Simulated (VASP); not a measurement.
# LiRe3 (P6_3/mmc) in VASP: relaxation of cell and atoms with PBE

Aim: the relaxation of cell and atoms of LiRe3 with PBE.

Program: VASP 6.6.1. These are calculated values, not measurements. Logs are shortened: lines on timing, memory, paths and dates and some standing lists are left out, and cuts for length are marked.

### Step 1. The cell of the first run

Symmetry: P6_3/mmc, No. 194, hexagonal system. The conventional cell has a = 5.377 Å, b = 5.377 Å, c = 4.457 Å, α = 90.00°, β = 90.00°, γ = 120.00°. Within 3.5 Å of Li (site symmetry -6m2) lie 12 Re at 2.69 to 2.70 Å. Within 3.5 Å of Re (site symmetry mm2) lie 8 Re at 2.64 to 2.74 Å and 4 Li at 2.69 to 2.70 Å.

### Step 2. Relaxation of cell and atoms, PBE

INCAR

```
PREC = Accurate
ENCUT = 750
EDIFF = 1E-7
ISMEAR = 0
SIGMA = 0.1
LREAL = False
LASPH = True
NELM = 120
ALGO = Normal
ISIF = 3
LWAVE = False
LCHARG = False
GGA = PE
IBRION = 2
NSW = 100
EDIFFG = -0.01
GGA_COMPAT = False
NELMIN = 4
```

KPOINTS

```
Automatic mesh
0
Gamma
  12 12 8
```

POSCAR

```
LiRe3
1.0
    5.3766110733      0.0000000000      0.0000000000
   -2.6883055366      4.6562817757      0.0000000000
    0.0000000000      0.0000000000      4.4572012689
Li Re
2 6
Direct
    0.3333333333      0.6666666667      0.2500000000
    0.6666666667      0.3333333333      0.7500000000
    0.8301679543      0.6603359085      0.2500000000
    0.1698320457      0.8301679543      0.7500000000
    0.3396640915      0.1698320457      0.2500000000
    0.1698320457      0.3396640915      0.7500000000
    0.8301679543      0.1698320457      0.2500000000
    0.6603359085      0.8301679543      0.7500000000
```

Potentials or basis: VASP PAW PBE potentials, release 64 (Li_sv, Re).

On the command line:

```console
$ cat potpaw_PBE.64/Li_sv/POTCAR potpaw_PBE.64/Re/POTCAR > POTCAR
$ mpirun -np 1 vasp_std > vasp.out
```

OUTCAR:

```text
PREC = Accurate
   ENCUT = 750
   EDIFF = 1E-7
   ISMEAR = 0
   LREAL = False
   LASPH = True
   NELM = 120
   ISIF = 3
   GGA = PE
   IBRION = 2
   NSW = 100
   EDIFFG = -0.01
   NELMIN = 4

 ion  position               nearest neighbor table
   1  0.333  0.667  0.250-   5 2.69   3 2.69   7 2.69   7 2.69   5 2.69   3 2.69   6 2.70   6 2.70
                             4 2.70   4 2.70   8 2.70   8 2.70
   2  0.667  0.333  0.750-   8 2.69   6 2.69   4 2.69   4 2.69   8 2.69   6 2.69   3 2.70   3 2.70
                             7 2.70   7 2.70   5 2.70   5 2.70
   3  0.830  0.660  0.250-   7 2.64   5 2.64   1 2.69   1 2.69   2 2.70   2 2.70   4 2.73   4 2.73
                             8 2.73   8 2.73   7 2.74   5 2.74
   4  0.170  0.830  0.750-   6 2.64   8 2.64   2 2.69   2 2.69   1 2.70   1 2.70   5 2.73   5 2.73
                             3 2.73   3 2.73   6 2.74   8 2.74
   5  0.340  0.170  0.250-   3 2.64   7 2.64   1 2.69   1 2.69   2 2.70   2 2.70   4 2.73   4 2.73
                             6 2.73   6 2.73   3 2.74   7 2.74
   6  0.170  0.340  0.750-   4 2.64   8 2.64   2 2.69   2 2.69   1 2.70   1 2.70   7 2.73   7 2.73
                             5 2.73   5 2.73   4 2.74   8 2.74
   7  0.830  0.170  0.250-   3 2.64   5 2.64   1 2.69   1 2.69   2 2.70   2 2.70   8 2.73   8 2.73
                             6 2.73   6 2.73   3 2.74   5 2.74
   8  0.660  0.830  0.750-   6 2.64   4 2.64   2 2.69   2 2.69   1 2.70   1 2.70   7 2.73   7 2.73
                             3 2.73   3 2.73   6 2.74   4 2.74

  LATTYP: Found a hexagonal cell.
 ALAT       =     5.3766110733
 C/A-ratio  =     0.8289982683

  Lattice vectors:

 A1 = (   5.3766110733,   0.0000000000,   0.0000000000)
 A2 = (  -2.6883055366,   4.6562817757,   0.0000000000)
 A3 = (   0.0000000000,   0.0000000000,   4.4572012689)

Analysis of symmetry for initial positions (statically):
=====================================================================
 Subroutine PRICEL returns:
 Original cell was already a primitive cell.

 Routine SETGRP: Setting up the symmetry group for a
 hexagonal supercell.

 Subroutine GETGRP returns: Found 24 space group operations
 (whereof 12 operations were pure point group operations)
 out of a pool of 24 trial point group operations.

The static configuration has the point symmetry D_3d.
 The point group associated with its full space group is D_6h.

Analysis of symmetry for dynamics (positions and initial velocities):
=====================================================================
 Subroutine PRICEL returns:
 Original cell was already a primitive cell.

 Routine SETGRP: Setting up the symmetry group for a
 hexagonal supercell.

 Subroutine GETGRP returns: Found 24 space group operations
 (whereof 12 operations were pure point group operations)
 out of a pool of 24 trial point group operations.

The dynamic configuration has the point symmetry D_3d.
 The point group associated with its full space group is D_6h.

 Subroutine INISYM returns: Found 24 space group operations
 (whereof 12 operations are pure point group operations),
 and found     1 'primitive' translations

----------------------------------------------------------------------------------------

                                     Primitive cell

  volume of cell :     111.5861

  direct lattice vectors                    reciprocal lattice vectors
     5.376611073  0.000000000  0.000000000     0.185990764  0.107381818  0.000000000
    -2.688305537  4.656281776  0.000000000     0.000000000  0.214763635  0.000000000
     0.000000000  0.000000000  4.457201269     0.000000000  0.000000000  0.224356034

  length of vectors
     5.376611073  5.376611073  4.457201269     0.214763635  0.214763635  0.224356034

  position of ions in fractional coordinates (direct lattice)
     0.333333333  0.666666667  0.250000000
     0.666666667  0.333333333  0.750000000
     0.830167954  0.660335909  0.250000000
     0.169832046  0.830167954  0.750000000
     0.339664091  0.169832046  0.250000000
     0.169832046  0.339664091  0.750000000
     0.830167954  0.169832046  0.250000000
     0.660335909  0.830167954  0.750000000

  ion indices of the primitive-cell ions
   primitive index   ion index
                 1           1
                 2           2
                 3           3
                 4           4
                 5           5
                 6           6
                 7           7
                 8           8

----------------------------------------------------------------------------------------

 KPOINTS: Automatic mesh

Automatic generation of k-mesh.
 Grid dimensions read from file:
 generate k-points for:   12   12    8

 Generating k-lattice:

  Cartesian coordinates                     Fractional coordinates (reciprocal lattice)
     0.015499230  0.008948485  0.000000000     0.083333333  0.000000000  0.000000000
     0.000000000  0.017896970  0.000000000     0.000000000  0.083333333  0.000000000
     0.000000000  0.000000000  0.028044504     0.000000000  0.000000000  0.125000000

  Length of vectors
     0.017896970  0.017896970  0.028044504

  Shift w.r.t. Gamma in fractional coordinates (k-lattice)
     0.000000000  0.000000000  0.000000000

 Subroutine IBZKPT returns following result:
 ===========================================

 Found     95 irreducible k-points:

 Following reciprocal coordinates:
            Coordinates               Weight
  0.000000  0.000000  0.000000      1.000000
  0.083333  0.000000  0.000000      6.000000
  0.166667  0.000000  0.000000      6.000000
  0.250000  0.000000  0.000000      6.000000
  0.333333  0.000000  0.000000      6.000000
  0.416667 -0.000000  0.000000      6.000000
[... 16 lines left out ...]
  0.250000  0.000000  0.125000     12.000000
  0.333333  0.000000  0.125000     12.000000
 [... further k-points ...]
   k-points           NKPTS =     95   k-points in BZ     NKDIM =     95   number of bands    NBANDS=     29
   number of dos      NEDOS =    301   number of ions     NIONS =      8
   total plane-waves  NPLWV =  92160
   dimension x,y,z NGX =    48 NGY =   48 NGZ =   40
   dimension x,y,z NGXF=    96 NGYF=   96 NGZF=   80
   ions per type =               2   6
   NGX,Y,Z   is equivalent  to a cutoff of  14.84, 14.84, 14.92 a.u.
   NGXF,Y,Z  is equivalent  to a cutoff of  29.68, 29.68, 29.84 a.u.
 SYSTEM =  unknown system
   PREC   = accura    normal or accurate (medium, high low for compatibility)
   ISTART =      0    job   : 0-new  1-cont  2-samecut
   ICHARG =      2    charge: 1-file 2-atom 10-const
   ISPIN  =      1    spin polarized calculation?
   LNONCOLLINEAR =      F non collinear calculations
   LSORBIT =      F    spin-orbit coupling
   LASPH  =      T    aspherical Exc in radial PAW
   ENCUT  =  750.0 eV  55.12 Ry    7.42 a.u.  12.01 12.01  9.95*2*pi/ulx,y,z
   NELM   =    120;   NELMIN=  4; NELMDL= -5     # of ELM steps
   EDIFF  = 0.1E-06   stopping-criterion for ELM
   LREAL  =      F    real-space projection
   EDIFFG = -.1E-01   stopping-criterion for IOM
   NSW    =    100    number of steps for IOM
   IBRION =      2    ionic relax: 0-MD 1-quasi-New 2-CG
   NFREE  =      1    steps in history (QN), initial steepest desc. (CG)
   ISIF   =      3    stress and relaxation
   ISYM   =      2    0-nonsym 1-usesym 2-fastsym
   POTIM  = 0.5000    time-step for ionic-motion
   TEBEG  =    0.0;   TEEND  =   0.0 temperature during run
   PSTRESS=    0.0 pullay stress
   NELECT =      48.0000    total number of electrons
   NUPDOWN=      -1.0000    fix difference up-down
   EMIN   =  10.00;   EMAX   =-10.00  energy-range for DOS
   EFERMI =   0.00;   METHOD = LEGACY
   ISMEAR =     0;   SIGMA  =   0.10  broadening in eV -4-tet -1-fermi 0-gaus
   EFERMI_NEDOS =   21; number of points for ismear=-14 and -15
   IALGO  =     38    algorithm
   IMIX   =      4    mixing-type and parameters
     AMIX     =   0.40;   BMIX     =  1.00
     AMIX_MAG =   1.60;   BMIX_MAG =  1.00
  volume/ion in A,a.u.               =      13.95        94.13
  Fermi-wavevector in a.u.,A,eV,Ry     =   1.235810  2.335343 20.779192  1.527228
  Thomas-Fermi vector in A             =   2.370445
   LORBIT       =      0    0 simple, 1 ext, 2 COOP (PROOUT), +10 PAW based schemes
   GGA     = PE    functional components
   LHFCALC =     F    Hartree Fock is set to
   AEXX    =    0.0000 exact exchange contribution
   IVDW    =     0    specifies the selected vdW correction
   LEPSILON=     F    determine dielectric tensor
   LRPA    =     F    only Hartree local field effects (RPA)
 conjugate gradient relaxation of ions
 non-spin polarized calculation
 Gauss-broadening in eV      SIGMA  =   0.10
  energy-cutoff  :      750.00
  volume of cell :      111.59
 maximum number of plane-waves:      5242
   NGX = 25   NGY = 25   NGZ = 19

--------------------------------------- Ionic step        1  -------------------------------------------

 number of electron      47.9999997 magnetization

 Free energy of the ion-electron system (eV)
  ---------------------------------------------------
  ext. energy  EPLUGINS =         0.00000000
  ---------------------------------------------------
  free energy    TOTEN  =       -76.09989790 eV

  energy without entropy =      -76.07249738  energy(sigma->0) =      -76.08619764

------------------------ aborting loop because EDIFF is reached ----------------------------------------

  FORCE on cell =-STRESS in cart. coord.  units (eV):
  Direction    XX          YY          ZZ          XY          YZ          ZX
  --------------------------------------------------------------------------------------
  -------------------------------------------------------------------------------------
  Total       -0.4334119     -0.4334119      0.4514145     -0.0000000      0.0000000      0.0000000
  in kB       -6.2230212     -6.2230212      6.4815067     -0.0000000      0.0000000      0.0000000
  external PRESSURE =      -1.9881785 kB  Pullay stress =       0.0000000 kB
[... 153 lines left out ...]
  energy  without entropy=      -76.0750802470  energy(sigma->0) =      -76.08828778

--------------------------------------- Ionic step        5  -------------------------------------------

 number of electron      47.9999997 magnetization

 Free energy of the ion-electron system (eV)
  ---------------------------------------------------
  ext. energy  EPLUGINS =         0.00000000
  ---------------------------------------------------
  free energy    TOTEN  =       -76.10233019 eV

  energy without entropy =      -76.07577656  energy(sigma->0) =      -76.08905337

 E-fermi :   6.6651     XC(G=0): -12.7404

 val. band max:        6.6632461997   @ k =   0.2500   0.0833   0.0000
 cond. band min:       6.6677238066   @ k =   0.2500   0.2500   0.5000
 fundamental gap:      0.0044776069
 Fermi energy:         6.6651339877

 k-point     1 :       0.0000    0.0000    0.0000
  band No.  band energies     occupation
      1     -37.5504      2.00000
      2     -37.5487      2.00000
      3      -2.2484      2.00000
      4       0.8644      2.00000
      5       0.9780      2.00000
      6       1.2262      2.00000
[... 757 lines left out ...]
     28       7.8605      0.00000
     29       8.2613      0.00000

 [... further k-points ...]

------------------------ aborting loop because EDIFF is reached ----------------------------------------

  FORCE on cell =-STRESS in cart. coord.  units (eV):
  Direction    XX          YY          ZZ          XY          YZ          ZX
  --------------------------------------------------------------------------------------
  -------------------------------------------------------------------------------------
  Total       -0.0051402     -0.0051402      0.0181525     -0.0000000     -0.0000000      0.0000000
  in kB       -0.0738401     -0.0738401      0.2607662     -0.0000000     -0.0000000      0.0000000
  external PRESSURE =       0.0376953 kB  Pullay stress =       0.0000000 kB
[... 23 lines left out ...]
  FREE ENERGIE OF THE ION-ELECTRON SYSTEM (eV)
  ---------------------------------------------------
  free  energy   TOTEN  =       -76.1023301852 eV

  energy  without entropy=      -76.0757765590  energy(sigma->0) =      -76.08905337

 reached required accuracy - stopping structural energy minimisation
```

Run time: 60 min. Hardware: 1 thread of Oxide Virtual Turin-like, shared host; peak memory 0.57 GiB.

Results:

- Free energy: -76.1023 eV
- Relaxed volume: 13.94 Å³/atom
- Relaxed cell: a = 5.366 Å, b = 5.366 Å, c = 4.473 Å, α = 90.00°, β = 90.00°, γ = 120.00°
- Space group after relaxing (to 0.1 Å): P6_3/mmc (No. 194)
- Energy gained by relaxing: 0.3 meV/atom
- Ionic steps: 5
- Pressure after relaxing: 0.0 GPa
- Largest force after relaxing: 0.004 eV/Å
- Band gap on the k mesh: zero (bands 24 and 25 overlap by 1.59 eV)

Forces in eV/Å, atoms in the order of the input:
```
Li   0.000  0.000  0.000
Li   0.000  0.000  0.000
Re   0.000 -0.004  0.000
Re   0.004 -0.002  0.000
Re   0.004  0.002  0.000
Re   0.000  0.004  0.000
Re  -0.004  0.002  0.000
Re  -0.004 -0.002  0.000
```

Step by step:
| step | energy change (eV) | largest force (eV/Å) | pressure (GPa) | volume (Å³) |
| --- | --- | --- | --- | --- |
| 1 | 0.0000 | 0.0712 | -0.20 | 111.59 |
| 2 | -0.0021 | 0.0081 | 0.54 | 111.31 |
| 3 | -0.0021 | 0.0047 | 0.43 | 111.35 |
| 4 | -0.0016 | 0.0195 | -0.69 | 111.83 |
| 5 | -0.0024 | 0.0042 | 0.00 | 111.53 |

Final structure:
```yaml
crystal:
  lattice:
    - [5.36578, 0.00000, 0.00000]
    - [-2.68289, 4.64690, 0.00000]
    - [0.00000, 0.00000, 4.47301]
  atoms:
    - { symbol: Li, position: [0.33333, 0.66667, 0.25000] }
    - { symbol: Li, position: [0.66667, 0.33333, 0.75000] }
    - { symbol: Re, position: [0.83053, 0.66107, 0.25000] }
    - { symbol: Re, position: [0.16947, 0.83053, 0.75000] }
    - { symbol: Re, position: [0.33893, 0.16947, 0.25000] }
    - { symbol: Re, position: [0.16947, 0.33893, 0.75000] }
    - { symbol: Re, position: [0.83053, 0.16947, 0.25000] }
    - { symbol: Re, position: [0.66107, 0.83053, 0.75000] }
```

Caveat: spin-orbit coupling is left out, which moves the levels of the heavy elements.
